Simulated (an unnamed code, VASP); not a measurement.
# Ba2Sc in VASP and in the unnamed code

INCAR

```
  ALGO = Normal
  EDIFF = 1E-6
  EDIFFG = -0.04
  ENCUT = 600
  GGA = PE
  IBRION = 2
  ISIF = 3
  ISMEAR = 0
  LASPH = True
  LCHARG = False
  LREAL = False
  LWAVE = False
  NELM = 100
  NSW = 90
  PREC = Accurate
  SIGMA = 0.1
```

File KPOINTS:

```
k-points
0
Gamma
  6 6 6
```

POSCAR

```
Ba2Sc
1.0
   -2.4766483272      2.4766483272      4.0619579247
    2.4766483272     -2.4766483272      4.0619579247
    2.4766483272      2.4766483272     -4.0619579247
Ba Sc
2 1
Direct
    0.5930000000      0.5930000000      0.0000000000
    0.4070000000      0.4070000000      0.0000000000
    0.0000000000      0.0000000000      0.0000000000
```

Input for the unnamed code:

```yaml
crystal:
  lattice:
    - [-2.4766483272, 2.4766483272, 4.0619579247]
    - [2.4766483272, -2.4766483272, 4.0619579247]
    - [2.4766483272, 2.4766483272, -4.0619579247]
  atoms:
    - { symbol: Ba, position: [0.593, 0.593, 0.0] }
    - { symbol: Ba, position: [0.407, 0.407, 0.0] }
    - { symbol: Sc, position: [0.0, 0.0, 0.0] }
basis:
  ecutwfc: 420
kpoints:
  mp_grid: { grid: [6, 6, 6] }
hamiltonian:
  xc: pbe
scf:
  occupations: { method: gaussian, width: 0.1 }
  lower_state_search: "off"
output:
  forces: true
  stress: true
  eigenvalues: true
relax:
  adjacent_minimum: "off"
  f_tol: 0.04
  max_steps: 70
  cell: { stress_tol: 0.4 }
```

Alike in both runs: task relaxation of cell and atoms; functional PBE; k mesh 6 × 6 × 6; occupations gaussian, width 0.1 eV; no spin polarisation.

|  | VASP | unnamed code |
| --- | --- | --- |
| version | VASP 6.6.1 | unnamed code |
| potentials or method | VASP PAW PBE potentials, release 64 (Ba_sv, Sc_sv), cutoff 600 eV | scalar-relativistic, plane waves, PAW |
| valence electrons in the cell | 31 | 31 |

VASP gave:

```
gap on the k mesh at the Fermi level, each at its own relaxed structure (eV) : none
relaxed volume (Å³/atom)                                                     : 45.85
relaxed length of the cell vector where the two differ most in proportion (Å)              : 7.753
```

Question: Estimate the unnamed code's values.

Answer: gap on the k mesh at the Fermi level, each at its own relaxed structure (eV): none; relaxed volume (Å³/atom): 45.18; relaxed length of the cell vector where the two differ most in proportion (Å): 7.742.

A gap of «none» marks a metal or a gap that the smearing closes.

Spin-orbit coupling is off throughout. Noted on VASP's run: the volume moved by over 15 %.

Cost of the runs:

|  | VASP | unnamed code |
| --- | --- | --- |
| wall time | not given | 107 s |
| run on | 1 core | 1 thread |
| processor | Intel Xeon Platinum 8259CL (Skylake/Cascade Lake) | Arm Neoverse V2 |
| launch command | `mpirun -np 1 vasp_std > vasp.out` | `dft run input.yaml --threads 1 --pin off --max-ram 2560MiB --backend cpu --events-out ev --progress --plain --runs-dir out` |

Each run was timed once on a host shared with other jobs, which can slow it. The unnamed code's time covers its whole relaxation, of 21 steps. The unnamed code was a development build.
